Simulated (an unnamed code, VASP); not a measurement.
## TiSi2 in VASP and in the unnamed code

The input INCAR:

```
SYSTEM = TiSi2
PREC = Accurate ; ENCUT = 600
EDIFF = 1E-6 ; ISMEAR = -1
SIGMA = 0.05 ; LREAL = .FALSE.
LASPH = .TRUE. ; NELM = 60
ALGO = Normal ; ISIF = 3
LWAVE = .FALSE. ; LCHARG = .FALSE.
GGA = RP ; IVDW = 13
IBRION = 2 ; NSW = 60
EDIFFG = -0.01
```

KPOINTS

```
regular mesh
0
G
  7 7 7
  0 0 0
```

Contents of POSCAR:

```
TiSi2
1.0
    0.0000000000      4.1175163063      4.2628978354
    2.3895119538      0.0000000000      4.2628978354
    2.3895119538      4.1175163063      0.0000000000
Ti Si
2 4
Direct
    0.7500000000      0.7500000000      0.7500000000
    0.5000000000      0.5000000000      0.5000000000
    0.4125656100      0.0874343900      0.4125656100
    0.0874343900      0.4125656100      0.0874343900
    0.1625656100      0.8374343900      0.1625656100
    0.8374343900      0.1625656100      0.8374343900
```

The input input.yaml:

```yaml
crystal:
  lattice:
    - [0.0, 4.1175163063, 4.2628978354]
    - [2.3895119538, 0.0, 4.2628978354]
    - [2.3895119538, 4.1175163063, 0.0]
  atoms:
    - { symbol: Ti, position: [0.75, 0.75, 0.75] }
    - { symbol: Ti, position: [0.5, 0.5, 0.5] }
    - { symbol: Si, position: [0.41256561, 0.08743439, 0.41256561] }
    - { symbol: Si, position: [0.08743439, 0.41256561, 0.08743439] }
    - { symbol: Si, position: [0.16256561, 0.83743439, 0.16256561] }
    - { symbol: Si, position: [0.83743439, 0.16256561, 0.83743439] }
hamiltonian:
  xc: rpbe
  pseudopotentials: { kind: paw }
  dispersion: d4
kpoints:
  mp_grid: { grid: [7, 7, 7] }
scf:
  occupations: { method: fermi_dirac, width: 0.05 }
output:
  forces: true
  stress: true
  eigenvalues: true
relax:
  f_tol: 0.01
  max_steps: 40
  cell: { stress_tol: 0.05 }
```

Alike in both runs: task relaxation of cell and atoms; functional RPBE; dispersion D4; k mesh 7 × 7 × 7; occupations fermi-dirac, width 0.05 eV; no spin polarisation.

|  | VASP | unnamed code |
| --- | --- | --- |
| version | VASP 6.6.1 | unnamed code |
| potentials or method | VASP PAW PBE potentials, release 64 (Ti_sv, Si) | unnamed-code PAW |
| plane-wave cutoff (eV) | 600 | 420 |
| valence electrons in the cell | 40 | 40 |

```csv
,VASP,unnamed code,unnamed code less VASP
"gap on the k mesh at the Fermi level, each at its own relaxed structure (eV)",none,none,-
relaxed volume (Å³/atom),13.54,13.57,+0.027
relaxed length of the cell vector where the two differ most in proportion (Å),4.690,4.693,+0.0032
```

VASP's potentials were made for PBE, not for RPBE. A gap of «none» marks a metal or a gap that the smearing closes.

Noted on the unnamed code's run: the plane-wave basis is chosen anew once the cell has moved, so the energies of steps on either side of that aren't comparable.

Run times:

|  | VASP | unnamed code |
| --- | --- | --- |
| wall time | not given | 41 s |
| run on | 1 core | 1 thread |
| processor | Intel Xeon 8259CL | Intel Xeon at 2.3 GHz |
| launch command | `mpirun -np 1 vasp_std > vasp.out` | `dft run input.yaml --threads 1 --pin off --max-ram 3584MiB --backend cpu --events-out ev --progress --plain --runs-dir out` |

Each time is that of a single run on a shared host, so it is rough. The unnamed code's time covers its whole relaxation, of 6 steps. The unnamed code was a development build.
